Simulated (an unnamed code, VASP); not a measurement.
One calculation of Hf, two programs

```xyz
6
Lattice="3.1190 0.0000 0.0000 0.0000 4.9421 0.0000 0.0000 0.0000 22.3026" Properties=species:S:1:pos:R:3 pbc="T T T"
Hf    2.3392    3.7065    8.0993
Hf    0.7797    1.2355    8.9818
Hf    0.7797    3.7065   10.6459
Hf    2.3392    1.2355   11.6567
Hf    2.3392    3.7065   13.3208
Hf    0.7797    1.2355   14.2033
```

Alike in both runs: functional LDA; k mesh 12 × 8 × 1; occupations fermi-dirac, width 0.05 eV; no spin polarisation.

The unnamed code relaxed the structure, and its values are those at the end. VASP's run is a single point on that final structure, the one shown.

|  | VASP | unnamed code |
| --- | --- | --- |
| version | VASP 6.6.1 | unnamed code |
| potentials or method | VASP PAW LDA potentials, release 64 (Hf_pv) | PAW with the unnamed code's default frozen-core files, scalar-relativistic |
| plane-wave cutoff (eV) | 520 | 420 |
| valence electrons in the cell | 60 | 156 |

|  | VASP | unnamed code | unnamed code less VASP |
| --- | --- | --- | --- |
| rms of the force components (eV/Å) | 0.009 | 0.003 | -0.0063 |

LDA's correlation is that of Perdew and Zunger in VASP and of Perdew and Wang (1992) in the unnamed code. VASP's potentials hold 60 valence electrons a cell and the unnamed code's 156, so a difference there can come from the potentials and not from the codes. The unnamed code's warnings: stress scf threshold loose.

Spin-orbit coupling is off throughout.

Cost of the runs:

|  | unnamed code | VASP |
| --- | --- | --- |
| wall time | 181 s | not given |
| run on | 2 threads | 1 core |
| processor | Intel Xeon 6975P-C (Granite Rapids) | Intel Xeon 6975P-C (Granite Rapids) |
| launch command | `dft run input.yaml --threads 2 --pin off --max-ram 4096MiB --backend cpu --events-out ev --progress --plain --runs-dir out` | `mpirun -np 1 vasp_std > vasp.out` |

Each time is that of a single run on a shared host, so it is rough. The unnamed code's time covers its whole relaxation, of 7 steps. The unnamed code was a development build. These times show the scale of the cost.
